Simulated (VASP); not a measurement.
# BN (P6_3/mmc) in VASP: single point with PBE

Aim: the single point of BN with PBE.

Program: VASP 6.6.1. These are calculated values, not measurements. Logs are shortened: lines on timing, memory, paths and dates and some standing lists are left out, and cuts for length are marked.

## Step 1: The cell of the first run

The structure is hexagonal, space group P6_3/mmc (No. 194). The conventional cell has a = 2.498 Å, b = 2.498 Å, c = 6.636 Å, α = 90.00°, β = 90.00°, γ = 120.00°. B (site symmetry -6m2) has 3 N at 1.44 Å within 1.9 Å. Within 1.9 Å of N (site symmetry -6m2) lie 3 B at 1.44 Å.

## Step 2: Single point, PBE

INCAR reads:

```
ALGO = Normal ; EDIFF = 1E-6
ENCUT = 600 ; GGA = PE
GGA_COMPAT = F ; ISIF = 2
ISMEAR = -1 ; LASPH = T
LCHARG = F ; LREAL = F
LWAVE = F ; NBANDS = 16
NELM = 120 ; PREC = Accurate
SIGMA = 0.1
```

KPOINTS reads:

```
k-points
0
Gamma
  10 10 4
```

POSCAR reads:

```
BN
1.0
    2.4982400000      0.0000000000      0.0000000000
   -1.2491200000      2.1635390000      0.0000000000
    0.0000000000      0.0000000000      6.6357000000
B N
2 2
Direct
    0.3333333333      0.6666666667      0.2500000000
    0.6666666667      0.3333333333      0.7500000000
    0.3333333333      0.6666666667      0.7500000000
    0.6666666667      0.3333333333      0.2500000000
```

Potentials or basis: VASP PAW PBE potentials, release 64 (B, N).

Run with:

```bash
$ cat potpaw_PBE.64/B/POTCAR potpaw_PBE.64/N/POTCAR > POTCAR
$ mpirun -np 1 vasp_std > vasp.out
```

OUTCAR:

```text
EDIFF = 1E-6
   ENCUT = 600
   GGA = PE
   ISIF = 2
   ISMEAR = -1
   LASPH = T
   LREAL = F
   NELM = 120
   PREC = Accurate

 ion  position               nearest neighbor table
   1  0.333  0.667  0.250-   4 1.44   4 1.44   4 1.44
   2  0.667  0.333  0.750-   3 1.44   3 1.44   3 1.44
   3  0.333  0.667  0.750-   2 1.44   2 1.44   2 1.44
   4  0.667  0.333  0.250-   1 1.44   1 1.44   1 1.44

  LATTYP: Found a hexagonal cell.
 ALAT       =     2.4982400000
 C/A-ratio  =     2.6561499296

  Lattice vectors:

 A1 = (   2.4982400000,   0.0000000000,   0.0000000000)
 A2 = (  -1.2491200000,   2.1635390000,   0.0000000000)
 A3 = (   0.0000000000,   0.0000000000,   6.6357000000)

Analysis of symmetry for initial positions (statically):
=====================================================================
 Subroutine PRICEL returns:
 Original cell was already a primitive cell.

 Routine SETGRP: Setting up the symmetry group for a
 hexagonal supercell.

 Subroutine GETGRP returns: Found 24 space group operations
 (whereof 12 operations were pure point group operations)
 out of a pool of 24 trial point group operations.

The static configuration has the point symmetry D_3d.
 The point group associated with its full space group is D_6h.

Analysis of symmetry for dynamics (positions and initial velocities):
=====================================================================
 Subroutine PRICEL returns:
 Original cell was already a primitive cell.

 Routine SETGRP: Setting up the symmetry group for a
 hexagonal supercell.

 Subroutine GETGRP returns: Found 24 space group operations
 (whereof 12 operations were pure point group operations)
 out of a pool of 24 trial point group operations.

The dynamic configuration has the point symmetry D_3d.
 The point group associated with its full space group is D_6h.

 Subroutine INISYM returns: Found 24 space group operations
 (whereof 12 operations are pure point group operations),
 and found     1 'primitive' translations

----------------------------------------------------------------------------------------

                                     Primitive cell

  volume of cell :      35.8662

  direct lattice vectors                    reciprocal lattice vectors
     2.498240000  0.000000000  0.000000000     0.400281798  0.231102837  0.000000000
    -1.249120000  2.163539000  0.000000000     0.000000000  0.462205673  0.000000000
     0.000000000  0.000000000  6.635700000     0.000000000  0.000000000  0.150700002

  length of vectors
     2.498240000  2.498239736  6.635700000     0.462205624  0.462205673  0.150700002

  position of ions in fractional coordinates (direct lattice)
     0.333333333  0.666666667  0.250000000
     0.666666667  0.333333333  0.750000000
     0.333333333  0.666666667  0.750000000
     0.666666667  0.333333333  0.250000000

  ion indices of the primitive-cell ions
   primitive index   ion index
                 1           1
                 2           2
                 3           3
                 4           4

----------------------------------------------------------------------------------------

 KPOINTS: k-points

Automatic generation of k-mesh.
 Grid dimensions read from file:
 generate k-points for:   10   10    4

 Generating k-lattice:

  Cartesian coordinates                     Fractional coordinates (reciprocal lattice)
     0.040028180  0.023110284  0.000000000     0.100000000  0.000000000  0.000000000
     0.000000000  0.046220567  0.000000000     0.000000000  0.100000000  0.000000000
     0.000000000  0.000000000  0.037675000     0.000000000  0.000000000  0.250000000

  Length of vectors
     0.046220562  0.046220567  0.037675000

  Shift w.r.t. Gamma in fractional coordinates (k-lattice)
     0.000000000  0.000000000  0.000000000

 Subroutine IBZKPT returns following result:
 ===========================================

 Found     42 irreducible k-points:

 Following reciprocal coordinates:
            Coordinates               Weight
  0.000000  0.000000  0.000000      1.000000
  0.100000  0.000000  0.000000      6.000000
  0.200000  0.000000  0.000000      6.000000
  0.300000  0.000000  0.000000      6.000000
  0.400000  0.000000  0.000000      6.000000
  0.500000  0.000000  0.000000      3.000000
[... 16 lines left out ...]
  0.300000  0.100000  0.250000     24.000000
  0.400000  0.100000  0.250000     24.000000
 [... further k-points ...]
   k-points           NKPTS =     42   k-points in BZ     NKDIM =     42   number of bands    NBANDS=     16
   number of dos      NEDOS =    301   number of ions     NIONS =      4
   total plane-waves  NPLWV =  21600
   dimension x,y,z NGX =    20 NGY =   20 NGZ =   54
   dimension x,y,z NGXF=    40 NGYF=   40 NGZF=  108
   ions per type =               2   2
   NGX,Y,Z   is equivalent  to a cutoff of  13.31, 13.31, 13.53 a.u.
   NGXF,Y,Z  is equivalent  to a cutoff of  26.62, 26.62, 27.06 a.u.
 SYSTEM =  unknown system
   PREC   = accura    normal or accurate (medium, high low for compatibility)
   ISTART =      0    job   : 0-new  1-cont  2-samecut
   ICHARG =      2    charge: 1-file 2-atom 10-const
   ISPIN  =      1    spin polarized calculation?
   LNONCOLLINEAR =      F non collinear calculations
   LSORBIT =      F    spin-orbit coupling
   LASPH  =      T    aspherical Exc in radial PAW
   ENCUT  =  600.0 eV  44.10 Ry    6.64 a.u.   4.99  4.99 13.25*2*pi/ulx,y,z
   NELM   =    120;   NELMIN=  2; NELMDL= -5     # of ELM steps
   EDIFF  = 0.1E-05   stopping-criterion for ELM
   LREAL  =      F    real-space projection
   EDIFFG = 0.1E-04   stopping-criterion for IOM
   NSW    =      0    number of steps for IOM
   IBRION =     -1    ionic relax: 0-MD 1-quasi-New 2-CG
   NFREE  =      0    steps in history (QN), initial steepest desc. (CG)
   ISIF   =      2    stress and relaxation
   ISYM   =      2    0-nonsym 1-usesym 2-fastsym
   POTIM  = 0.5000    time-step for ionic-motion
   TEBEG  =    0.0;   TEEND  =   0.0 temperature during run
   PSTRESS=    0.0 pullay stress
   NELECT =      16.0000    total number of electrons
   NUPDOWN=      -1.0000    fix difference up-down
   EMIN   =  10.00;   EMAX   =-10.00  energy-range for DOS
   EFERMI =   0.00;   METHOD = LEGACY
   ISMEAR =    -1;   SIGMA  =   0.10  broadening in eV -4-tet -1-fermi 0-gaus
   EFERMI_NEDOS =   21; number of points for ismear=-14 and -15
   IALGO  =     38    algorithm
   IMIX   =      4    mixing-type and parameters
     AMIX     =   0.40;   BMIX     =  1.00
     AMIX_MAG =   1.60;   BMIX_MAG =  1.00
  volume/ion in A,a.u.               =       8.97        60.51
  Fermi-wavevector in a.u.,A,eV,Ry     =   1.250891  2.363842 21.289435  1.564729
  Thomas-Fermi vector in A             =   2.384864
   LORBIT       =      0    0 simple, 1 ext, 2 COOP (PROOUT), +10 PAW based schemes
   GGA     = PE    functional components
   LHFCALC =     F    Hartree Fock is set to
   AEXX    =    0.0000 exact exchange contribution
   IVDW    =     0    specifies the selected vdW correction
   LEPSILON=     F    determine dielectric tensor
   LRPA    =     F    only Hartree local field effects (RPA)
 non-spin polarized calculation
  energy-cutoff  :      600.00
  volume of cell :       35.87
 maximum number of plane-waves:      1220
 NGX is ok and might be reduce to    20

 number of electron      15.9999998 magnetization

 Free energy of the ion-electron system (eV)
  ---------------------------------------------------
  ext. energy  EPLUGINS =         0.00000000
  ---------------------------------------------------
  free energy    TOTEN  =       -35.15341132 eV

  energy without entropy =      -35.15341132  energy(sigma->0) =      -35.15341132

 E-fermi :   4.4563     XC(G=0): -10.0889

 val. band max:        2.3503193640   @ k =   0.3000   0.3000   0.0000
 cond. band min:       6.5946713400   @ k =   0.5000   0.0000   0.0000
 fundamental gap:      4.2443519760
 Fermi energy:         4.4562713157

 k-point     1 :       0.0000    0.0000    0.0000
  band No.  band energies     occupation
      1     -15.5323      2.00000
      2     -15.2372      2.00000
      3      -3.9427      2.00000
      4      -1.8145      2.00000
      5       0.9858      2.00000
      6       0.9858      2.00000
[... 8 lines left out ...]
     15      14.6584      0.00000
     16      15.4187      0.00000

 k-point     2 :       0.1000    0.0000    0.0000
  band No.  band energies     occupation
      1     -15.3358      2.00000
      2     -15.0474      2.00000
      3      -3.6727      2.00000
      4      -1.5723      2.00000
      5       0.1952      2.00000
      6       0.2276      2.00000
[... 8 lines left out ...]
     15      14.8847      0.00000
     16      15.3250      0.00000

 k-point     3 :       0.2000    0.0000    0.0000
  band No.  band energies     occupation
      1     -14.7622      2.00000
      2     -14.4943      2.00000
      3      -2.8777      2.00000
      4      -1.6961      2.00000
      5      -1.6488      2.00000
      6      -0.8677      2.00000
[... 8 lines left out ...]
     15      16.9926      0.00000
     16      17.1060      0.00000

 k-point     4 :       0.3000    0.0000    0.0000
  band No.  band energies     occupation
      1     -13.8746      2.00000
      2     -13.6446      2.00000
      3      -3.9040      2.00000
      4      -3.8299      2.00000
      5      -1.6178      2.00000
      6      -1.0549      2.00000
[... 8 lines left out ...]
     15      18.0275      0.00000
     16      19.9655      0.00000

 k-point     5 :       0.4000    0.0000    0.0000
  band No.  band energies     occupation
      1     -12.8666      2.00000
      2     -12.7060      2.00000
      3      -5.7991      2.00000
      4      -5.7150      2.00000
      5      -1.6393      2.00000
      6      -1.5756      2.00000
[... 8 lines left out ...]
     15      17.5964      0.00000
     16      21.4607      0.00000

 k-point     6 :       0.5000    0.0000    0.0000
  band No.  band energies     occupation
      1     -12.3124      2.00000
      2     -12.2415      2.00000
      3      -6.6211      2.00000
      4      -6.5573      2.00000
      5      -1.8451      2.00000
      6      -1.7803      2.00000
[... 8 lines left out ...]
     15      17.6221      0.00000
     16      21.1370      0.00000
[... 267 lines left out ...]
 k-point    21 :       0.1000    0.1000    0.2500
  band No.  band energies     occupation
      1     -14.9122      2.00000
      2     -14.7178      2.00000
      3      -2.8930      2.00000
      4      -1.4879      2.00000
      5      -1.0022      2.00000
      6      -0.9673      2.00000
[... 8 lines left out ...]
     15      15.9678      0.00000
     16      16.4341      0.00000

 k-point    22 :       0.2000    0.1000    0.2500
  band No.  band energies     occupation
      1     -14.1809      2.00000
      2     -14.0068      2.00000
      3      -2.8942      2.00000
      4      -2.8576      2.00000
      5      -1.8590      2.00000
      6      -1.1136      2.00000
[... 8 lines left out ...]
     15      17.5231      0.00000
     16      17.6884      0.00000

 k-point    23 :       0.3000    0.1000    0.2500
  band No.  band energies     occupation
      1     -13.2150      2.00000
      2     -13.0769      2.00000
      3      -4.8775      2.00000
      4      -4.8235      2.00000
      5      -1.9128      2.00000
      6      -1.8658      2.00000
[... 8 lines left out ...]
     15      18.2718      0.00000
     16      19.8698      0.00000

 k-point    24 :       0.4000    0.1000    0.2500
  band No.  band energies     occupation
      1     -12.3573      2.00000
      2     -12.2839      2.00000
      3      -6.2883      2.00000
      4      -6.2354      2.00000
      5      -2.3370      2.00000
      6      -2.2871      2.00000
[... 8 lines left out ...]
     15      17.6485      0.00000
     16      20.5596      0.00000

 [... further k-points ...]

------------------------ aborting loop because EDIFF is reached ----------------------------------------

  FORCE on cell =-STRESS in cart. coord.  units (eV):
  Direction    XX          YY          ZZ          XY          YZ          ZX
  --------------------------------------------------------------------------------------
  -------------------------------------------------------------------------------------
  Total        1.3657244      1.3657240      0.6154434      0.0000000     -0.0000000      0.0000000
  in kB       61.0081725     61.0081553     27.4924285      0.0000000     -0.0000000      0.0000000
  external PRESSURE =      49.8362521 kB  Pullay stress =       0.0000000 kB

 VOLUME and BASIS-vectors are now :
 -----------------------------------------------------------------------------
  energy-cutoff  :      600.00
  volume of cell :       35.87
      direct lattice vectors                 reciprocal lattice vectors
     2.498240000  0.000000000  0.000000000     0.400281798  0.231102837  0.000000000
    -1.249120000  2.163539000  0.000000000     0.000000000  0.462205673  0.000000000
     0.000000000  0.000000000  6.635700000     0.000000000  0.000000000  0.150700002

 POSITION                                       TOTAL-FORCE (eV/Angst)
 -----------------------------------------------------------------------------------
     -0.00000      1.44236      1.65892        -0.000000     -0.000000      0.000000
      1.24912      0.72118      4.97677         0.000000      0.000000      0.000000
     -0.00000      1.44236      4.97677        -0.000000     -0.000000      0.000000
      1.24912      0.72118      1.65892         0.000000      0.000000      0.000000
 -----------------------------------------------------------------------------------
    total drift:                                0.000000     -0.000000      0.000000

  FREE ENERGIE OF THE ION-ELECTRON SYSTEM (eV)
  ---------------------------------------------------
  free  energy   TOTEN  =       -35.1534113167 eV

  energy  without entropy=      -35.1534113165  energy(sigma->0) =      -35.15341132
```

Run time: 20 s. Hardware: 1 thread of Intel Xeon (Emerald Rapids), shared host; peak memory 0.16 GiB.

Results:

* Free energy: -35.1534 eV
* Pressure: 5.0 GPa
* Band gap on the k mesh: 4.24 eV (least direct gap 4.69 eV)

Caveat: the cell stands under pressure; this functional lacks dispersion, which binds layers or chains, so the pressure and a relaxed spacing across them are unreliable. A k mesh can miss the band edges.
